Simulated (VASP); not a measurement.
# SiC (Cm) in VASP: further runs

SiC is run at these levels: r2SCAN; tasks: single point.

Everything below comes from runs of VASP 6.6.1. Logs are shortened: lines on timing, memory, paths and dates and some standing lists are left out, and cuts for length are marked.

### Step 1. The cell of the first run

Symmetry: Cm, No. 8, monoclinic system. Conventional cell: a = 5.328 Å, b = 3.076 Å, c = 10.106 Å, α = 90.00°, β = 92.52°, γ = 90.00°. Si (site symmetry m) has 4 C at 1.87 to 1.94 Å within 2.5 Å. Si (site symmetry m) has 4 C at 1.87 to 1.94 Å within 2.5 Å. Within 2.5 Å of Si (site symmetry m) lie 4 C at 1.87 to 1.99 Å. Si (site symmetry m) has 4 C at 1.87 to 1.94 Å within 2.5 Å. Within 2.5 Å of C (site symmetry m) lie 4 Si at 1.87 to 1.94 Å. C (site symmetry m) has 4 Si at 1.87 to 1.94 Å within 2.5 Å. Within 2.5 Å of C (site symmetry m) lie 4 Si at 1.87 to 1.99 Å. C (site symmetry m) has 4 Si at 1.87 to 1.94 Å within 2.5 Å.

### Step 2. Single point, r2SCAN (the part above a cut slid along it)

POSCAR reads:

```
SiC
1.0
   -3.0759982064      0.0000000000      0.0000000000
   -1.5379991032     -2.6638925888      0.0000000000
   -0.3843459759     -0.2219022526     10.0960000000
Si C
4 4
Direct
    0.2788759583      0.2788759583      0.6537500000
    0.3205259583      0.3205259583      0.1537500000
    0.5913842917      0.5913842917      0.9037500000
    0.6330342917      0.6330342917      0.4037500000
    0.2628407083      0.2628407083      0.8462500000
    0.3044907083      0.3044907083      0.3462500000
    0.6586490417      0.6586490417      0.0962500000
    0.6169990417      0.6169990417      0.5962500000
```

INCAR.step1 reads:

```
SYSTEM = SiC
PREC = Accurate ; ENCUT = 520
ISMEAR = 0 ; SIGMA = 0.05
LREAL = .FALSE. ; LASPH = .TRUE.
NELM = 100 ; NBANDS = 26
GGA = PE ; ALGO = Normal
EDIFF = 1E-4 ; LWAVE = .TRUE.
LCHARG = .FALSE.
```

INCAR.step2 reads:

```
SYSTEM = SiC
PREC = Accurate ; ENCUT = 520
EDIFF = 1E-6 ; ISMEAR = 0
SIGMA = 0.05 ; LREAL = .FALSE.
LASPH = .TRUE. ; NELM = 100
ALGO = Normal ; ISIF = 2
LWAVE = .FALSE. ; LCHARG = .TRUE.
METAGGA = R2SCAN ; LMIXTAU = .TRUE.
LELF = .TRUE. ; LVHAR = .TRUE.
NBANDS = 26 ; ISTART = 1
```

KPOINTS reads:

```
regular mesh
0
G
  8 8 3
  0 0 0
```

Potentials or basis: VASP PAW PBE potentials, release 64 (Si, C).

Started as:

```bash
$ cat potpaw_PBE.64/Si/POTCAR potpaw_PBE.64/C/POTCAR > POTCAR
$ cp INCAR.step1 INCAR
$ mpirun -np 1 vasp_std > vasp.out
$ cp INCAR.step2 INCAR
$ mpirun -np 1 vasp_std > vasp.out
```

OUTCAR:

```text
SYSTEM = SiC
   PREC = Accurate
   ENCUT = 520
   EDIFF = 1E-6
   ISMEAR = 0
   LREAL = .FALSE.
   LASPH = .TRUE.
   NELM = 100
   ISIF = 2
   METAGGA = R2SCAN
   ISTART = 1

 ion  position               nearest neighbor table
   1  0.279  0.279  0.654-   8 1.87   8 1.87   8 1.87   5 1.94   3 3.09   4 3.09   4 3.09   3 3.09
                             3 3.09   4 3.09
   2  0.321  0.321  0.154-   7 1.87   7 1.87   7 1.87   6 1.94   3 2.85   4 3.09   4 3.09   4 3.09

   3  0.591  0.591  0.904-   5 1.87   5 1.87   5 1.87   7 1.99   2 2.85   1 3.09   1 3.09   1 3.09

   4  0.633  0.633  0.404-   6 1.87   6 1.87   6 1.87   8 1.94   2 3.09   1 3.09   1 3.09   2 3.09
                             2 3.09   1 3.09
   5  0.263  0.263  0.846-   3 1.87   3 1.87   3 1.87   1 1.94
   6  0.304  0.304  0.346-   4 1.87   4 1.87   4 1.87   2 1.94
   7  0.659  0.659  0.096-   2 1.87   2 1.87   2 1.87   3 1.99
   8  0.617  0.617  0.596-   1 1.87   1 1.87   1 1.87   4 1.94

  LATTYP: Found a base centered monoclinic cell.
 ALAT       =     5.3277851775
 B/A-ratio  =     0.5773502692
 C/A-ratio  =     1.8968012851
 COS(beta)  =    -0.0439160394

  Lattice vectors:

 A1 = (   3.0759982064,   0.0000000000,   0.0000000000)
 A2 = (   1.5379991032,   2.6638925888,   0.0000000000)
 A3 = (  -0.3843459759,  -0.2219022526,  10.0960000000)

Analysis of symmetry for initial positions (statically):
=====================================================================
 Subroutine PRICEL returns:
 Original cell was already a primitive cell.

 Routine SETGRP: Setting up the symmetry group for a
 base centered monoclinic supercell.

 Subroutine GETGRP returns: Found  2 space group operations
 (whereof  2 operations were pure point group operations)
 out of a pool of  4 trial point group operations.

The static configuration has the point symmetry C_1h.

Analysis of symmetry for dynamics (positions and initial velocities):
=====================================================================
 Subroutine PRICEL returns:
 Original cell was already a primitive cell.

 Routine SETGRP: Setting up the symmetry group for a
 base centered monoclinic supercell.

 Subroutine GETGRP returns: Found  2 space group operations
 (whereof  2 operations were pure point group operations)
 out of a pool of  4 trial point group operations.

The dynamic configuration has the point symmetry C_1h.

[... 114 lines left out ...]
   IBRION =     -1    ionic relax: 0-MD 1-quasi-New 2-CG
   NFREE  =      0    steps in history (QN), initial steepest desc. (CG)
   ISIF   =      2    stress and relaxation
   ISYM   =      2    0-nonsym 1-usesym 2-fastsym
   POTIM  = 0.5000    time-step for ionic-motion
   TEBEG  =    0.0;   TEEND  =   0.0 temperature during run
   PSTRESS=    0.0 pullay stress
   NELECT =      32.0000    total number of electrons
   NUPDOWN=      -1.0000    fix difference up-down
   EMIN   =  10.00;   EMAX   =-10.00  energy-range for DOS
   EFERMI =   0.00;   METHOD = LEGACY
   ISMEAR =     0;   SIGMA  =   0.05  broadening in eV -4-tet -1-fermi 0-gaus
   EFERMI_NEDOS =   21; number of points for ismear=-14 and -15
   IALGO  =     38    algorithm
   IMIX   =      4    mixing-type and parameters
     AMIX     =   0.40;   BMIX     =  1.00
     AMIX_MAG =   1.60;   BMIX_MAG =  1.00
  volume/ion in A,a.u.               =      10.34        69.78
  Fermi-wavevector in a.u.,A,eV,Ry     =   1.192818  2.254099 19.358564  1.422814
  Thomas-Fermi vector in A             =   2.328847
   LORBIT       =      0    0 simple, 1 ext, 2 COOP (PROOUT), +10 PAW based schemes
   METAGGA = R2SCAN    functional components
   LHFCALC =     F    Hartree Fock is set to
   AEXX    =    0.0000 exact exchange contribution
   IVDW    =     0    specifies the selected vdW correction
   LEPSILON=     F    determine dielectric tensor
   LRPA    =     F    only Hartree local field effects (RPA)
 non-spin polarized calculation
 Gauss-broadening in eV      SIGMA  =   0.05
  energy-cutoff  :      520.00
  volume of cell :       82.73
 maximum number of plane-waves:      2244
   NGX = 11   NGY = 11   NGZ = 37

 number of electron      31.9999999 magnetization

 Free energy of the ion-electron system (eV)
  ---------------------------------------------------
  ext. energy  EPLUGINS =         0.00000000
  ---------------------------------------------------
  free energy    TOTEN  =       -76.88622721 eV

  energy without entropy =      -76.88622721  energy(sigma->0) =      -76.88622721

 E-fermi :   8.6654     XC(G=0): -11.9336

 val. band max:        8.4519769573   @ k =   0.0000   0.0000   0.0000
 cond. band min:      11.0514464129   @ k =   0.5000   0.5000   0.3333
 fundamental gap:      2.5994694556
 Fermi energy:         8.6654078210

 k-point     1 :       0.0000    0.0000    0.0000
  band No.  band energies     occupation
      1      -8.2102      2.00000
      2      -6.9912      2.00000
      3      -6.9711      2.00000
      4      -4.6467      2.00000
      5      -0.6640      2.00000
      6       3.6518      2.00000
[... 685 lines left out ...]
     25      17.4029      0.00000
     26      17.7951      0.00000

 [... further k-points ...]

------------------------ aborting loop because EDIFF is reached ----------------------------------------

  FORCE on cell =-STRESS in cart. coord.  units (eV):
  Direction    XX          YY          ZZ          XY          YZ          ZX
  --------------------------------------------------------------------------------------
  -------------------------------------------------------------------------------------
  Total       -0.0489651      0.8274901     -1.1645246     -0.7590324      1.5915255      2.7566026
  in kB       -0.9482978     16.0258566    -22.5531460    -14.7000489     30.8227985     53.3866422
  external PRESSURE =      -2.4918624 kB  Pullay stress =       0.0000000 kB

 VOLUME and BASIS-vectors are now :
 -----------------------------------------------------------------------------
  energy-cutoff  :      520.00
  volume of cell :       82.73
      direct lattice vectors                 reciprocal lattice vectors
    -3.075998206  0.000000000  0.000000000    -0.325097719  0.187695255 -0.008250792
    -1.537999103 -2.663892589  0.000000000     0.000000000 -0.375390511 -0.008250792
    -0.384345976 -0.221902253 10.096000000     0.000000000  0.000000000  0.099049128

 POSITION                                       TOTAL-FORCE (eV/Angst)
 -----------------------------------------------------------------------------------
     -1.53800     -0.88796      6.60026        -0.058293     -0.033656      0.712674
     -1.53800     -0.88796      1.55226         0.164674      0.095074      0.849709
     -3.07600     -1.77593      9.12426        -1.172282     -0.676817      0.826392
     -3.07600     -1.77593      4.07626         0.011606      0.006701      0.726944
     -1.53800     -0.88796      8.54374         0.051349      0.029647     -0.795195
     -1.53800     -0.88796      3.49574         0.072404      0.041802     -0.713485
     -3.07600     -1.77593      0.97174         0.929991      0.536931     -0.868871
     -3.07600     -1.77593      6.01974         0.000550      0.000318     -0.738169
 -----------------------------------------------------------------------------------
    total drift:                               -0.000340     -0.000196      0.000250

  FREE ENERGIE OF THE ION-ELECTRON SYSTEM (eV)
  ---------------------------------------------------
  free  energy   TOTEN  =       -76.8862272081 eV

  energy  without entropy=      -76.8862272081  energy(sigma->0) =      -76.88622721
```

OSZICAR.step1:

```text
N       E                     dE             d eps       ncg     rms          rms(c)
DAV:   1     0.750303840152E+02    0.75030E+02   -0.14538E+04  2964   0.111E+03
DAV:   2    -0.601206512508E+02   -0.13515E+03   -0.12568E+03  3934   0.196E+02
DAV:   3    -0.672028302216E+02   -0.70822E+01   -0.70306E+01  3988   0.417E+01
DAV:   4    -0.672912314587E+02   -0.88401E-01   -0.88283E-01  3800   0.548E+00
DAV:   5    -0.672927575085E+02   -0.15260E-02   -0.15253E-02  3938   0.685E-01    0.176E+01
DAV:   6    -0.600448658349E+02    0.72479E+01   -0.19176E+01  3746   0.193E+01    0.793E+00
DAV:   7    -0.598805804684E+02    0.16429E+00   -0.20870E+00  4024   0.652E+00    0.341E+00
DAV:   8    -0.598493963537E+02    0.31184E-01   -0.11082E-01  3628   0.160E+00    0.103E+00
DAV:   9    -0.598467025204E+02    0.26938E-02   -0.16654E-02  3770   0.703E-01    0.167E-01
DAV:  10    -0.598472291848E+02   -0.52666E-03   -0.14915E-03  3690   0.190E-01    0.793E-02
DAV:  11    -0.598473194220E+02   -0.90237E-04   -0.17792E-04  2644   0.850E-02
   1 F= -.59847319E+02 E0= -.59847319E+02  d E =-.217448E-11
```

Wall time 7 min (1 thread of AMD EPYC 7R13 (Zen 3), shared host); peak memory 0.22 GiB.

What came out:

- Free energy: -76.8862 eV
- Pressure: -0.2 GPa
- Largest force: 1.586 eV/Å
- Band gap on the k mesh: 2.60 eV (least direct gap 4.34 eV)

Forces on the atoms (eV/Å):
```
Si  -0.058 -0.034  0.713
Si   0.165  0.095  0.850
Si  -1.172 -0.677  0.826
Si   0.012  0.007  0.727
C    0.051  0.030 -0.795
C    0.072  0.042 -0.713
C    0.930  0.537 -0.869
C    0.001  0.000 -0.738
```

Stress tensor (GPa, compression positive):
```
-0.09 -1.47  5.34
-1.47  1.60  3.08
 5.34  3.08 -2.26
```

Caveat: the cell differs from its parent crystal (the part above a cut slid along it); the PAW data sets were made with another functional, which shifts forces and pressure a little.

### Step 3. Single point, r2SCAN (the part above a cut slid along it)

POSCAR reads:

```
SiC
1.0
   -3.0759982064      0.0000000000      0.0000000000
   -1.5379991032     -2.6638925888      0.0000000000
   -1.1534993274     -0.6659731472     10.0960000000
Si C
4 4
Direct
    0.1698958333      0.1698958333      0.6537500000
    0.2948958333      0.2948958333      0.1537500000
    0.4407291667      0.4407291667      0.9037500000
    0.5657291667      0.5657291667      0.4037500000
    0.1217708333      0.1217708333      0.8462500000
    0.2467708333      0.2467708333      0.3462500000
    0.6426041667      0.6426041667      0.0962500000
    0.5176041667      0.5176041667      0.5962500000
```

INCAR.step1 reads:

```
PREC     = Accurate       # precision mode
ENCUT    = 520            # plane-wave cutoff, eV
ISMEAR   = 0              # smearing method
SIGMA    = 0.05           # smearing width, eV
LREAL    = False          # projectors in reciprocal space
LASPH    = True           # aspherical terms in the spheres
NELM     = 80             # most SCF steps
NBANDS   = 26             # bands
GGA      = PE             # functional
ALGO     = Normal         # electronic algorithm
EDIFF    = 1E-4           # SCF threshold, eV
LWAVE    = True           # write WAVECAR
LCHARG   = False          # write CHGCAR
```

INCAR.step2 reads:

```
PREC     = Accurate       # precision mode
ENCUT    = 520            # plane-wave cutoff, eV
EDIFF    = 1E-6           # SCF threshold, eV
ISMEAR   = 0              # smearing method
SIGMA    = 0.05           # smearing width, eV
LREAL    = False          # projectors in reciprocal space
LASPH    = True           # aspherical terms in the spheres
NELM     = 80             # most SCF steps
ALGO     = Normal         # electronic algorithm
ISIF     = 2              # what is computed and relaxed
LWAVE    = False          # write WAVECAR
LCHARG   = False          # write CHGCAR
METAGGA  = R2SCAN         # meta-GGA
LMIXTAU  = True         
NBANDS   = 26             # bands
ISTART   = 1
```

KPOINTS reads:

```
regular mesh
0
Gamma
  8 8 3
```

Potentials or basis: VASP PAW PBE potentials, release 64 (Si, C).

Started as:

```bash
$ cat potpaw_PBE.64/Si/POTCAR potpaw_PBE.64/C/POTCAR > POTCAR
$ cp INCAR.step1 INCAR
$ mpirun -np 1 vasp_std > vasp.out
$ cp INCAR.step2 INCAR
$ mpirun -np 1 vasp_std > vasp.out
```

OUTCAR:

```text
PREC = Accurate
   ENCUT = 520
   EDIFF = 1E-6
   ISMEAR = 0
   LREAL = False
   LASPH = True
   NELM = 80
   ISIF = 2
   METAGGA = R2SCAN
   ISTART = 1

 ion  position               nearest neighbor table
   1  0.170  0.170  0.654-   8 1.87   8 1.87   8 1.87   5 1.94   4 3.09   3 3.09   3 3.09   4 3.09
                             3 3.09   4 3.09
   2  0.295  0.295  0.154-   7 1.87   7 1.87   7 1.87   6 1.94   3 2.56   4 3.09   4 3.09   4 3.09

   3  0.441  0.441  0.904-   5 1.87   5 1.87   5 1.87   7 2.36   2 2.56   1 3.09   1 3.09   1 3.09

[... 916 lines left out ...]
  Total       -2.4759117     -0.2985113      0.7560201     -1.8856841      1.2662277      2.1931711
  in kB      -47.9505509     -5.7812157     14.6417097    -36.5197156     24.5228110     42.4747640
  external PRESSURE =     -13.0300190 kB  Pullay stress =       0.0000000 kB

 VOLUME and BASIS-vectors are now :
 -----------------------------------------------------------------------------
  energy-cutoff  :      520.00
  volume of cell :       82.73
      direct lattice vectors                 reciprocal lattice vectors
    -3.075998206  0.000000000  0.000000000    -0.325097719  0.187695255 -0.024762282
    -1.537999103 -2.663892589  0.000000000     0.000000000 -0.375390511 -0.024762282
    -1.153499327 -0.665973147 10.096000000     0.000000000  0.000000000  0.099049128

 POSITION                                       TOTAL-FORCE (eV/Angst)
 -----------------------------------------------------------------------------------
     -1.53800     -0.88796      6.60026         0.020849      0.012037      0.640435
     -1.53800     -0.88796      1.55226         0.223975      0.129312      0.999684
     -3.07600     -1.77593      9.12426        -1.338271     -0.772651      0.205224
     -3.07600     -1.77593      4.07626         0.022550      0.013019      0.577079
     -1.53800     -0.88796      8.54374         0.191177      0.110376     -0.886071
     -1.53800     -0.88796      3.49574         0.066055      0.038137     -0.481267
     -3.07600     -1.77593      0.97174         0.795930      0.459530     -0.384092
     -3.07600     -1.77593      6.01974         0.017736      0.010240     -0.670992
 -----------------------------------------------------------------------------------
    total drift:                                0.000393      0.000227      0.000287

  FREE ENERGIE OF THE ION-ELECTRON SYSTEM (eV)
  ---------------------------------------------------
  free  energy   TOTEN  =       -75.3014108993 eV

  energy  without entropy=      -75.3014108990  energy(sigma->0) =      -75.30141090
```

Run time: 6.9 min. Hardware: 1 thread of AMD EPYC 7R13 (Zen 3), shared host; peak memory 0.23 GiB.

Results:

```
Free energy            : -75.3014 eV
Pressure               : -1.3 GPa
Largest force          : 1.559 eV/Å
Band gap on the k mesh : 0.37 eV (least direct gap 1.31 eV)
```

Forces in eV/Å, atoms in the order of the input:
```
Si   0.021  0.012  0.640
Si   0.224  0.129  1.000
Si  -1.338 -0.773  0.205
Si   0.023  0.013  0.577
C    0.191  0.110 -0.886
C    0.066  0.038 -0.481
C    0.796  0.460 -0.384
C    0.018  0.010 -0.671
```

Stress tensor (GPa, compression positive):
```
-4.80 -3.65  4.25
-3.65 -0.58  2.45
 4.25  2.45  1.46
```

Caveat: the cell differs from its parent crystal (the part above a cut slid along it); the stress differs along the axes, from -5 to 1 GPa; semilocal functionals underestimate gaps, and a narrow one can read as zero; the PAW data sets were made with another functional, which shifts forces and pressure a little. A k mesh can miss the band edges.

### Step 4. Single point, r2SCAN (the part above a cut slid along it)

POSCAR reads:

```
SiC
1.0
   -3.0759982064      0.0000000000      0.0000000000
   -1.5379991032     -2.6638925888      0.0000000000
   -1.9226526789     -1.1100440417     10.0960000000
Si C
4 4
Direct
    0.0609157083      0.0609157083      0.6537500000
    0.2692657083      0.2692657083      0.1537500000
    0.2900740417      0.2900740417      0.9037500000
    0.4984240417      0.4984240417      0.4037500000
   -0.0192990417     -0.0192990417      0.8462500000
    0.1890509583      0.1890509583      0.3462500000
    0.6265592917      0.6265592917      0.0962500000
    0.4182092917      0.4182092917      0.5962500000
```

INCAR.step1 reads:

```
ALGO = Normal ; EDIFF = 1E-4
ENCUT = 520 ; GGA = PE
ISMEAR = 0 ; LASPH = True
LCHARG = False ; LREAL = False
LWAVE = True ; NBANDS = 26
NELM = 60 ; PREC = Accurate
SIGMA = 0.05
```

INCAR.step2 reads:

```
ALGO = Normal ; EDIFF = 1E-7
ENCUT = 520 ; ISIF = 2
ISMEAR = 0 ; ISTART = 1
LASPH = True ; LCHARG = True
LELF = True ; LMIXTAU = True
LREAL = False ; LVHAR = True
LWAVE = False ; METAGGA = R2SCAN
NBANDS = 26 ; NELM = 60
PREC = Accurate ; SIGMA = 0.05
```

KPOINTS reads:

```
k-points
0
Gamma
  8 8 3
```

Started as:

```bash
$ cat potpaw_PBE.64/Si/POTCAR potpaw_PBE.64/C/POTCAR > POTCAR
$ cp INCAR.step1 INCAR
$ mpirun -np 1 vasp_std > vasp.out
$ cp INCAR.step2 INCAR
$ mpirun -np 1 vasp_std > vasp.out
```

Wall time 7.5 min (1 thread of AMD EPYC 7R13 (Zen 3), shared host); peak memory 0.23 GiB.

The run converged. Its results:

| Quantity | Value |
| --- | --- |
| Free energy | -75.1203 eV |
| Pressure | -1.5 GPa |
| Largest force | 1.070 eV/Å |
| Band gap on the k mesh | 0.47 eV (least direct gap 1.29 eV) |

Forces in eV/Å, atoms in the order of the input:
```
Si  -0.132 -0.076  0.626
Si  -0.307 -0.177  0.970
Si   0.661  0.382  0.190
Si  -0.023 -0.014  0.561
C   -0.386 -0.223 -0.973
C    0.039  0.023 -0.469
C    0.169  0.098 -0.237
C   -0.022 -0.012 -0.668
```

Stress tensor (GPa, compression positive):
```
-1.21  3.47  0.99
 3.47 -5.21  0.57
 0.99  0.57  2.04
```

Levels at points of the mesh, in eV from the valence-band top:
| k point | band 13 | band 14 | band 15 | band 16 | band 17 | band 18 | band 19 | band 20 |
| --- | --- | --- | --- | --- | --- | --- | --- | --- |
| (0.00, 0.00, 0.00) | -1.03 | -0.78 | -0.59 | 0.00 | 4.45 | 5.13 | 5.96 | 6.18 |
| (0.50, 0.00, 0.00) | -2.97 | -2.53 | -2.23 | -0.82 | 0.47 | 3.04 | 3.44 | 3.93 |
| (0.50, 0.50, 0.00) | -3.14 | -2.92 | -1.98 | -1.90 | 1.13 | 3.06 | 3.43 | 4.66 |

Caveat: the cell differs from its parent crystal (the part above a cut slid along it); the stress differs along the axes, from -5 to 2 GPa; semilocal functionals underestimate gaps, and a narrow one can read as zero; the PAW data sets were made with another functional, which shifts forces and pressure a little.

[end of part 1 of 2]
